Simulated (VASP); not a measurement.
Wanted: the native input for a VASP 6.6.1 run.

```yaml
Task: single point
Functional: r2SCAN
Potentials_or_basis: VASP PAW PBE potentials, release 64 (Be, Te)
Cutoff: 520 eV
k_mesh: 8 × 8 × 8
Occupations: gaussian, width 0.01 eV
Spin: non-collinear spin, zero start, spin-orbit coupling
Starting_moments: "[[0.0, 0.0, 0.0], [0.0, 0.0, 0.0]] μB"
Dipole_correction: no
Further_INCAR_settings: ALGO = Normal; EDIFF = 1e-07; NBANDS = 20
```

The system is BeTe.

```
CELL_PARAMETERS angstrom
-0.10247 2.83930 2.83930
2.83930 -0.10247 2.83930
2.83930 2.83930 -0.10247
ATOMIC_POSITIONS crystal
Be 0.99832 0.99832 0.99832
Te 0.25168 0.25168 0.25168
```

This cell differs from its parent crystal: epitaxial 111 strain +4.0%.

The input as run:

POSCAR

```
BeTe
1.0
   -0.1024682790      2.8393002915      2.8393002915
    2.8393002915     -0.1024682790      2.8393002915
    2.8393002915      2.8393002915     -0.1024682790
Be Te
1 1
Direct
   -0.0016838925     -0.0016838925     -0.0016838925
    0.2516838925      0.2516838925      0.2516838925
```

INCAR.step1

```
ALGO     = Normal         # electronic algorithm
EDIFF    = 1E-4           # SCF threshold, eV
ENCUT    = 520            # plane-wave cutoff, eV
GGA      = PE             # functional
GGA_COMPAT= F            
ISMEAR   = 0              # smearing method
LASPH    = T              # aspherical terms in the spheres
LCHARG   = F              # write CHGCAR
LREAL    = F              # projectors in reciprocal space
LSORBIT  = T              # spin-orbit coupling
LWAVE    = T              # write WAVECAR
MAGMOM   = 0 0 0 0 0 0    # initial moments
NBANDS   = 20             # bands
NELM     = 150            # most SCF steps
PREC     = Accurate       # precision mode
SIGMA    = 0.01           # smearing width, eV
```

INCAR.step2

```
ALGO     = Normal         # electronic algorithm
EDIFF    = 1E-7           # SCF threshold, eV
ENCUT    = 520            # plane-wave cutoff, eV
GGA_COMPAT= F            
ISIF     = 2              # what is computed and relaxed
ISMEAR   = 0              # smearing method
ISTART   = 1            
LASPH    = T              # aspherical terms in the spheres
LCHARG   = F              # write CHGCAR
LMIXTAU  = T            
LORBIT   = 11             # projections on sites
LORBMOM  = T            
LREAL    = F              # projectors in reciprocal space
LSORBIT  = T              # spin-orbit coupling
LWAVE    = F              # write WAVECAR
MAGMOM   = 0 0 0 0 0 0    # initial moments
METAGGA  = R2SCAN         # meta-GGA
NBANDS   = 20             # bands
NELM     = 150            # most SCF steps
PREC     = Accurate       # precision mode
SIGMA    = 0.01           # smearing width, eV
```

KPOINTS

```
k-points
0
Gamma
  8 8 8
```

Potentials or basis: VASP PAW PBE potentials, release 64 (Be, Te).

Command:

```bash
$ cat potpaw_PBE.64/Be/POTCAR potpaw_PBE.64/Te/POTCAR > POTCAR
$ cp INCAR.step1 INCAR
$ mpirun -np 1 vasp_ncl > vasp.out
$ cp INCAR.step2 INCAR
$ mpirun -np 1 vasp_ncl > vasp.out
```

It gave:

```json
{
  "Pressure": "-3.1 GPa",
  "Largest force": "0.010 eV/Å",
  "Net moment": "0.00 μB per cell",
  "Valence electrons inside the program's atomic spheres": "Be 0.85; Te 3.52"
}
```

Caveat: the cell differs from its parent crystal (epitaxial 111 strain +4.0%); the cell stands under tension; the PAW data sets were made with another functional, which shifts forces and pressure a little.

Run time: 16 min on 1 thread of Intel(R) Xeon(R) Platinum 8488C (Sapphire Rapids), with other jobs on the host, peak memory 0.43 GiB.
